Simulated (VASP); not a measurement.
Here is a VASP 6.6.1 calculation.

Contents of INCAR:

```
SYSTEM = TaMo2Au2
ALGO = Fast
EDIFF = 1E-6
ENCUT = 520
GGA = PE
ISIF = 2
ISMEAR = 0
LASPH = .True.
LCHARG = .False.
LREAL = .False.
LWAVE = .False.
NBANDS = 38
NELM = 80
PREC = Accurate
SIGMA = 0.1
```

KPOINTS

```
k-points
0
Gamma
  6 6 6
  0 0 0
```

The input POSCAR:

```
TaMo2Au2
1.0
   -2.1753289400      2.1753289400      4.9851868600
    2.1753289400     -2.1753289400      4.9851868600
    2.1753289400      2.1753289400     -4.9851868600
Ta Mo Au
1 2 2
Direct
    0.0000000000      0.0000000000      0.0000000000
    0.6150019800      0.6150019800      0.0000000000
    0.3849980200      0.3849980200      0.0000000000
    0.7500000000      0.2500000000      0.5000000000
    0.2500000000      0.7500000000      0.5000000000
```

Potentials or basis: VASP PAW PBE potentials, release 64 (Ta_pv, Mo_sv, Au).

Launch:

```sh
$ cat potpaw_PBE.64/Ta_pv/POTCAR potpaw_PBE.64/Mo_sv/POTCAR potpaw_PBE.64/Au/POTCAR > POTCAR
$ mpirun -np 1 vasp_std > vasp.out
```

Task: Predict the pressure.

Result: 5.2 GPa.

Task: What does it give for the band gap on the k mesh?

Result: Zero (an odd number of electrons rules out a gap without spin polarisation).

Task: Estimate the largest force.

Result: 3.612 eV/Å.

Forces on the atoms (eV/Å):
```
Ta   0.000  0.000  0.000
Mo   0.000  0.000 -3.612
Mo   0.000  0.000  3.612
Au   0.000  0.000  0.000
Au   0.000  0.000  0.000
```

Caveat: the cell stands under pressure; spin-orbit coupling is left out, which moves the levels of the heavy elements; forces of over 1 eV/Å act on the atoms, so gaps and moduli don't describe the material at rest.

Timing: the PBE single point behind this (5 atoms in its input) took 3.3 min on one MPI rank of Intel Xeon Platinum 8559C (Emerald Rapids). The host was shared with other jobs, which can slow a run.
